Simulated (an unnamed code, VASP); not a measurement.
**One calculation of Cu3Au, two programs**

```
Cu Au
1.0
     3.73412    0.00000    0.00000
     0.00000    3.73412    0.00000
     0.00000    0.00000    3.73412
Cu Au
3 1
Cartesian
  0.0000 1.8671 1.8671
  1.8671 1.8671 0.0000
  1.8671 0.0000 1.8671
  0.0000 0.0000 0.0000
```

Alike in both runs: functional r2SCAN; k mesh 12 × 12 × 12; occupations gaussian, width 0.1 eV; no spin polarisation.

The unnamed code relaxed the structure, and its values are those at the end. VASP's run is a single point on that final structure, the one shown.

```csv
,VASP,unnamed code
version,VASP 6.6.1,unnamed code
potentials or method,"VASP PAW PBE potentials, release 64 (Cu, Au)","scalar-relativistic, plane waves, PAW"
plane-wave cutoff (eV),660,500
valence electrons in the cell,44,76
```

|  | VASP | unnamed code | unnamed code less VASP |
| --- | --- | --- | --- |
| gap on the k mesh at the Fermi level (eV) | none | none | - |
| pressure (GPa) | 0.4 | 0.0 | -0.42 |

VASP's potentials were made for PBE, not for r2SCAN. A gap of «none» marks a metal or a gap that the smearing closes. VASP's potentials hold 44 valence electrons a cell and the unnamed code's 76, so a difference there can come from the potentials and not from the codes.

Neither program's run includes spin-orbit coupling.

Time and hardware:

- unnamed code: 107 s of wall time on 1 thread of an Arm Neoverse V1, started by `dft run input.yaml --threads 1 --pin off --max-ram 2560MiB --backend cpu --events-out ev --progress --plain --runs-dir out`.

Each run was timed once on a shared host, so it is rough. The unnamed code's time covers its whole relaxation, of 4 steps. The unnamed code was a development build. These times show the scale of the cost.
